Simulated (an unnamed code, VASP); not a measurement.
**One calculation of Ga2O3, two programs**

```
CELL_PARAMETERS angstrom
3.03710 0.00000 0.00000
0.00000 5.79810 0.00000
0.00000 0.00000 29.97055
ATOMIC_POSITIONS crystal
O 0.50000 0.28197 0.23193
O 0.50000 0.71422 0.23256
O 0.00000 0.00076 0.29745
O 0.00000 0.49349 0.30465
O 0.50000 0.77828 0.36744
O 0.50000 0.22194 0.36974
O 0.00000 0.02145 0.43100
O 0.00000 0.46941 0.43349
O 0.50000 0.75302 0.49824
O 0.50000 0.23987 0.50176
O 0.00000 0.52348 0.56651
O 0.00000 0.97144 0.56900
O 0.50000 0.77095 0.63026
O 0.50000 0.21461 0.63256
O 0.00000 0.49941 0.69535
O 0.00000 0.99213 0.70255
O 0.50000 0.27867 0.76744
O 0.50000 0.71092 0.76807
Ga 0.00000 0.49765 0.24128
Ga 0.50000 0.99892 0.26183
Ga 0.50000 0.50002 0.33884
Ga 0.00000 0.98543 0.36287
Ga 0.50000 0.25866 0.43711
Ga 0.00000 0.74617 0.46346
Ga 0.00000 0.24673 0.53654
Ga 0.50000 0.73423 0.56289
Ga 0.00000 0.00746 0.63713
Ga 0.50000 0.49288 0.66116
Ga 0.50000 0.99397 0.73817
Ga 0.00000 0.49524 0.75872
```

Alike in both runs: functional PBEsol; k mesh 8 × 4 × 1; occupations gaussian, width 0.02 eV; no spin polarisation.

The unnamed code relaxed the structure, and its values are those at the end. VASP's run is a single point on that final structure, the one shown.

|  | VASP | unnamed code |
| --- | --- | --- |
| version | VASP 6.6.1 | unnamed code |
| potentials or method | VASP PAW PBE potentials, release 64 (O, Ga_d) | scalar-relativistic, plane waves, PAW |
| plane-wave cutoff (eV) | 520 | 420 |
| valence electrons in the cell | 264 | 264 |

The unnamed code gave:

```
gap on the k mesh at the Fermi level (eV) : 2.24
least direct gap on the mesh (eV)         : 2.25
rms of the force components (eV/Å)        : 0.003
```

Question: What did VASP give for the same quantities?

Answer: gap on the k mesh at the Fermi level (eV): 2.24; least direct gap on the mesh (eV): 2.25; rms of the force components (eV/Å): 0.009.

VASP's potentials were made for PBE, not for PBEsol. The unnamed code's warnings: xc potential rough in thin density.

How long it took:

- unnamed code: 177 s of wall time on 4 threads of an Intel Xeon, started by `dft run input.yaml --threads 4 --pin off --max-ram 11776MiB --backend cpu --events-out ev --progress --plain --runs-dir out`.

Each time is that of a single run on a host shared with other jobs, which can slow it. The unnamed code's time covers its whole relaxation, of 5 steps. The unnamed code was a development build.
